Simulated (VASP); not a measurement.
# TaN in VASP: a series of runs, part 2 of 2

VASP 6.6.1. The steps go on from the part before.

## (3) Single point, LDA

Contents of INCAR:

```
SYSTEM = TaN
  ALGO = Normal
  DIPOL = 0.5 0.5 0.500
  EDIFF = 1E-6
  ENCUT = 520
  GGA = CA
  GGA_COMPAT = .FALSE.
  IDIPOL = 3
  ISIF = 2
  ISMEAR = 0
  LASPH = .TRUE.
  LCHARG = .TRUE.
  LDIPOL = .TRUE.
  LELF = .TRUE.
  LREAL = .FALSE.
  LVACPOTAV = .TRUE.
  LVHAR = .TRUE.
  LWAVE = .FALSE.
  NBANDS = 51
  NELM = 120
  NELMDL = -8
  PREC = Accurate
  SIGMA = 0.05
```

Contents of KPOINTS:

```
k-points
0
G
  12 12 1
  0 0 0
```

Contents of POSCAR:

```
TaN
1.0
    3.0688434303      0.0000000000      0.0000000000
    0.0000000000      3.0688434303      0.0000000000
    0.0000000000      0.0000000000     24.6800000000
Ta N
5 5
Direct
    0.0000000000      0.0000000000      0.3246716197
    0.5000000000      0.5000000000      0.4061139155
    0.0000000000      0.0000000000      0.5000000066
    0.5000000000      0.5000000000      0.5938860989
    0.0000000000      0.0000000000      0.6753283704
    0.5000000000      0.5000000000      0.3105257789
    0.0000000000      0.0000000000      0.4104838451
    0.5000000000      0.5000000000      0.5000000045
    0.0000000000      0.0000000000      0.5895161426
    0.5000000000      0.5000000000      0.6894742178
```

Potentials or basis: VASP PAW LDA potentials, release 64 (Ta_pv, N).

The run is started by

```bash
> cat potpaw_LDA.64/Ta_pv/POTCAR potpaw_LDA.64/N/POTCAR > POTCAR
> mpirun -np 1 vasp_std > vasp.out
```

OUTCAR:

```text
SYSTEM = TaN
   EDIFF = 1E-6
   ENCUT = 520
   GGA = CA
   ISIF = 2
   ISMEAR = 0
   LASPH = .TRUE.
   LREAL = .FALSE.
   NELM = 120
   NELMDL = -8
   PREC = Accurate

 ion  position               nearest neighbor table
   1  0.000  0.000  0.325-   7 2.12   6 2.20   6 2.20   6 2.20   6 2.20   2 2.96   2 2.96   2 2.96
                             2 2.96
   2  0.500  0.500  0.406-   7 2.17   7 2.17   7 2.17   7 2.17   8 2.32   6 2.36   1 2.96   1 2.96
                             1 2.96   1 2.96   3 3.17   3 3.17   3 3.17   3 3.17
   3  0.000  0.000  0.500-   8 2.17   8 2.17   8 2.17   8 2.17   9 2.21   7 2.21   2 3.17   2 3.17
                             2 3.17   2 3.17   4 3.17   4 3.17   4 3.17   4 3.17
   4  0.500  0.500  0.594-   9 2.17   9 2.17   9 2.17   9 2.17   8 2.32  10 2.36   5 2.96   5 2.96
                             5 2.96   5 2.96   3 3.17   3 3.17   3 3.17   3 3.17
   5  0.000  0.000  0.675-   9 2.12  10 2.20  10 2.20  10 2.20  10 2.20   4 2.96   4 2.96   4 2.96
                             4 2.96
   6  0.500  0.500  0.311-   1 2.20   1 2.20   1 2.20   1 2.20   2 2.36
   7  0.000  0.000  0.410-   1 2.12   2 2.17   2 2.17   2 2.17   2 2.17   3 2.21
   8  0.500  0.500  0.500-   3 2.17   3 2.17   3 2.17   3 2.17   2 2.32   4 2.32
   9  0.000  0.000  0.590-   5 2.12   4 2.17   4 2.17   4 2.17   4 2.17   3 2.21
  10  0.500  0.500  0.689-   5 2.20   5 2.20   5 2.20   5 2.20   4 2.36

  LATTYP: Found a simple tetragonal cell.
 ALAT       =     3.0688434303
 C/A-ratio  =     8.0421176774

  Lattice vectors:

 A1 = (   3.0688434303,   0.0000000000,   0.0000000000)
 A2 = (   0.0000000000,   3.0688434303,   0.0000000000)
 A3 = (   0.0000000000,   0.0000000000,  24.6800000000)

Analysis of symmetry for initial positions (statically):
=====================================================================
 Subroutine PRICEL returns:
 Original cell was already a primitive cell.

 Routine SETGRP: Setting up the symmetry group for a
 simple tetragonal supercell.

 Subroutine GETGRP returns: Found 16 space group operations
 (whereof 16 operations were pure point group operations)
 out of a pool of 16 trial point group operations.

The static configuration has the point symmetry D_4h.

Analysis of symmetry for dynamics (positions and initial velocities):
=====================================================================
 Subroutine PRICEL returns:
 Original cell was already a primitive cell.

 Routine SETGRP: Setting up the symmetry group for a
 simple tetragonal supercell.

 Subroutine GETGRP returns: Found 16 space group operations
 (whereof 16 operations were pure point group operations)
 out of a pool of 16 trial point group operations.

The dynamic configuration has the point symmetry D_4h.

 Subroutine INISYM returns: Found 16 space group operations
 (whereof 16 operations are pure point group operations),
 and found     1 'primitive' translations

----------------------------------------------------------------------------------------

                                     Primitive cell

  volume of cell :     232.4313

  direct lattice vectors                    reciprocal lattice vectors
     3.068843430  0.000000000  0.000000000     0.325855660  0.000000000  0.000000000
     0.000000000  3.068843430  0.000000000     0.000000000  0.325855660  0.000000000
     0.000000000  0.000000000 24.680000000     0.000000000  0.000000000  0.040518639

  length of vectors
     3.068843430  3.068843430 24.680000000     0.325855660  0.325855660  0.040518639

[... 88 lines left out ...]
   ISTART =      0    job   : 0-new  1-cont  2-samecut
   ICHARG =      2    charge: 1-file 2-atom 10-const
   ISPIN  =      1    spin polarized calculation?
   LNONCOLLINEAR =      F non collinear calculations
   LSORBIT =      F    spin-orbit coupling
   LASPH  =      T    aspherical Exc in radial PAW
   ENCUT  =  520.0 eV  38.22 Ry    6.18 a.u.   5.71  5.71 45.89*2*pi/ulx,y,z
   NELM   =    120;   NELMIN=  2; NELMDL= -8     # of ELM steps
   EDIFF  = 0.1E-05   stopping-criterion for ELM
   LREAL  =      F    real-space projection
   EDIFFG = 0.1E-04   stopping-criterion for IOM
   NSW    =      0    number of steps for IOM
   IBRION =     -1    ionic relax: 0-MD 1-quasi-New 2-CG
   NFREE  =      0    steps in history (QN), initial steepest desc. (CG)
   ISIF   =      2    stress and relaxation
   ISYM   =      2    0-nonsym 1-usesym 2-fastsym
   POTIM  = 0.5000    time-step for ionic-motion
   TEBEG  =    0.0;   TEEND  =   0.0 temperature during run
   PSTRESS=    0.0 pullay stress
   NELECT =      80.0000    total number of electrons
   NUPDOWN=      -1.0000    fix difference up-down
   EMIN   =  10.00;   EMAX   =-10.00  energy-range for DOS
   EFERMI =   0.00;   METHOD = LEGACY
   ISMEAR =     0;   SIGMA  =   0.05  broadening in eV -4-tet -1-fermi 0-gaus
   EFERMI_NEDOS =   21; number of points for ismear=-14 and -15
   IALGO  =     38    algorithm
   IMIX   =      4    mixing-type and parameters
     AMIX     =   0.40;   BMIX     =  1.00
     AMIX_MAG =   1.60;   BMIX_MAG =  1.00
  volume/ion in A,a.u.               =      23.24       156.85
  Fermi-wavevector in a.u.,A,eV,Ry     =   1.147290  2.168064 17.909006  1.316275
  Thomas-Fermi vector in A             =   2.283971
   LORBIT       =      0    0 simple, 1 ext, 2 COOP (PROOUT), +10 PAW based schemes
   GGA     = CA    functional components
   LHFCALC =     F    Hartree Fock is set to
   AEXX    =    0.0000 exact exchange contribution
   IVDW    =     0    specifies the selected vdW correction
   LEPSILON=     F    determine dielectric tensor
   LRPA    =     F    only Hartree local field effects (RPA)
 non-spin polarized calculation
 Gauss-broadening in eV      SIGMA  =   0.05
  energy-cutoff  :      520.00
  volume of cell :      232.43
 maximum number of plane-waves:      6312
 NGX is ok and might be reduce to    24
   NGX = 11   NGY = 11   NGZ = 91

 dipolmoment           0.000000      0.000000      0.000000 electrons x Angstroem

 number of electron      80.0000001 magnetization

 dipolmoment           0.000000      0.000000     -0.000001 electrons x Angstroem

 Free energy of the ion-electron system (eV)
  ---------------------------------------------------
  ext. energy  EPLUGINS =         0.00000000
  ---------------------------------------------------
  free energy    TOTEN  =      -118.81112383 eV

  energy without entropy =     -118.80428855  energy(sigma->0) =     -118.80770619

 E-fermi :   2.2162     XC(G=0):  -7.0400

 val. band max:        2.2149749452   @ k =   0.1667   0.1667   0.0000
 cond. band min:       2.2444151359   @ k =   0.1667   0.0000   0.0000
 fundamental gap:      0.0294401907
 Fermi energy:         2.2162196524

 k-point     1 :       0.0000    0.0000    0.0000
  band No.  band energies     occupation
      1     -33.9671      2.00000
      2     -33.6787      2.00000
      3     -33.6291      2.00000
      4     -33.5616      2.00000
      5     -33.5616      2.00000
      6     -33.3012      2.00000
[... 1285 lines left out ...]
     50       5.5415      0.00000
     51       5.5865      0.00000

 [... further k-points ...]

------------------------ aborting loop because EDIFF is reached ----------------------------------------

  FORCE on cell =-STRESS in cart. coord.  units (eV):
  Direction    XX          YY          ZZ          XY          YZ          ZX
  --------------------------------------------------------------------------------------
  -------------------------------------------------------------------------------------
  Total       -9.5974962     -9.5974962     -7.8530708      0.0000000      0.0000000      0.0000000
  in kB      -66.1567118    -66.1567118    -54.1321747      0.0000000      0.0000000      0.0000000
  external PRESSURE =     -62.1485328 kB  Pullay stress =       0.0000000 kB

 VOLUME and BASIS-vectors are now :
 -----------------------------------------------------------------------------
  energy-cutoff  :      520.00
  volume of cell :      232.43
      direct lattice vectors                 reciprocal lattice vectors
     3.068843430  0.000000000  0.000000000     0.325855660  0.000000000  0.000000000
     0.000000000  3.068843430  0.000000000     0.000000000  0.325855660  0.000000000
     0.000000000  0.000000000 24.680000000     0.000000000  0.000000000  0.040518639

 POSITION                                       TOTAL-FORCE (eV/Angst)
 -----------------------------------------------------------------------------------
      0.00000      0.00000      8.01290        -0.000000      0.000000      0.381225
      1.53442      1.53442     10.02289        -0.000000     -0.000000      0.054377
      0.00000      0.00000     12.34000         0.000000      0.000000      0.000000
      1.53442      1.53442     14.65711         0.000000      0.000000     -0.054377
      0.00000      0.00000     16.66710         0.000000      0.000000     -0.381225
      1.53442      1.53442      7.66378         0.000000      0.000000      0.524566
      0.00000      0.00000     10.13074         0.000000      0.000000     -0.157078
      1.53442      1.53442     12.34000         0.000000      0.000000      0.000000
      0.00000      0.00000     14.54926         0.000000      0.000000      0.157078
      1.53442      1.53442     17.01622        -0.000000     -0.000000     -0.524566
 -----------------------------------------------------------------------------------
    total drift:                                0.000000     -0.000000     -0.000018

  FREE ENERGIE OF THE ION-ELECTRON SYSTEM (eV)
  ---------------------------------------------------
  free  energy   TOTEN  =      -118.8111238330 eV

  energy  without entropy=     -118.8042885507  energy(sigma->0) =     -118.80770619

 vacuum level on the upper side and lower side of the slab         5.903         5.903
```

Run time: 16 min. Hardware: 1 thread of Oxide Virtual Turin-like, shared host; peak memory 0.37 GiB.

Results:

* Free energy: -118.8111 eV
* Largest force: 0.525 eV/Å
* Band gap on the k mesh: zero (bands 40 and 41 overlap by 2.57 eV)

Forces on the atoms (eV/Å):
```
Ta   0.000  0.000  0.381
Ta   0.000  0.000  0.054
Ta   0.000  0.000  0.000
Ta   0.000  0.000 -0.054
Ta   0.000  0.000 -0.381
N    0.000  0.000  0.525
N    0.000  0.000 -0.157
N    0.000  0.000  0.000
N    0.000  0.000  0.157
N    0.000  0.000 -0.525
```

Caveat: spin-orbit coupling is left out, which moves the levels of the heavy elements.

The gap in the log of VASP goes by the Fermi energy; the results here count the filled bands.